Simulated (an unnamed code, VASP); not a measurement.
**Two plane-wave programs on SnS3**

File INCAR:

```
ALGO = Normal ; EDIFF = 1E-6
ENCUT = 500 ; GGA = PE
GGA_COMPAT = F ; ISIF = 2
ISMEAR = 0 ; LASPH = T
LCHARG = F ; LREAL = F
LWAVE = F ; NBANDS = 24
NELM = 120 ; PREC = Accurate
SIGMA = 0.1
```

File KPOINTS:

```
k-points
0
Gamma
  4 4 4
```

File POSCAR:

```
SnS3
1.0
    0.0000000000      3.7136280600      3.7136280600
    3.7136280600      0.0000000000      3.7136280600
    3.7136280600      3.7136280600      0.0000000000
Sn S
1 3
Direct
    0.5000000000      0.5000000000      0.5000000000
    0.0000000000      0.0000000000      0.0000000000
    0.2500000000      0.2500000000      0.2500000000
    0.7500000000      0.7500000000      0.7500000000
```

Input for the unnamed code:

```yaml
crystal:
  lattice:
    - [0.0, 3.71362806, 3.71362806]
    - [3.71362806, 0.0, 3.71362806]
    - [3.71362806, 3.71362806, 0.0]
  atoms:
    - { symbol: Sn, position: [0.5, 0.5, 0.5] }
    - { symbol: S, position: [0.0, 0.0, 0.0] }
    - { symbol: S, position: [0.25, 0.25, 0.25] }
    - { symbol: S, position: [0.75, 0.75, 0.75] }
basis:
  ecutwfc: 420
kpoints:
  mp_grid: { grid: [4, 4, 4] }
hamiltonian:
  xc: pbe
scf:
  occupations: { method: gaussian, width: 0.1 }
  lower_state_search: "off"
output:
  forces: true
  stress: true
  eigenvalues: true
```

Alike in both runs: task single point; functional PBE; k mesh 4 × 4 × 4; occupations gaussian, width 0.1 eV; no spin polarisation.

```csv
,VASP,unnamed code
version,VASP 6.6.1,unnamed code
potentials or method,"VASP PAW PBE potentials, release 64 (Sn_d, S)","scalar-relativistic, plane waves, PAW"
plane-wave cutoff (eV),500,420
valence electrons in the cell,32,32
```

```tsv
	VASP	unnamed code	unnamed code less VASP
gap on the k mesh at the Fermi level (eV)	none	none	-
pressure (GPa)	-9.9	-9.8	+0.06
```

A gap of «none» marks a metal or a gap that the smearing closes.

The k mesh is coarse, so the values compare programs but aren't converged.

Run times:

- unnamed code: 2.6 s of wall time on 1 thread of an Intel Xeon at 2.5 GHz (Skylake/Cascade Lake), started by `dft run input.yaml --threads 1 --pin off --max-ram 2560MiB --backend cpu --events-out ev --progress --plain --runs-dir out`.

Each time is that of a single run on a shared host, so it is rough. A run may also have computed things that aren't shown. The unnamed code was a development build. These times show the scale of the cost.
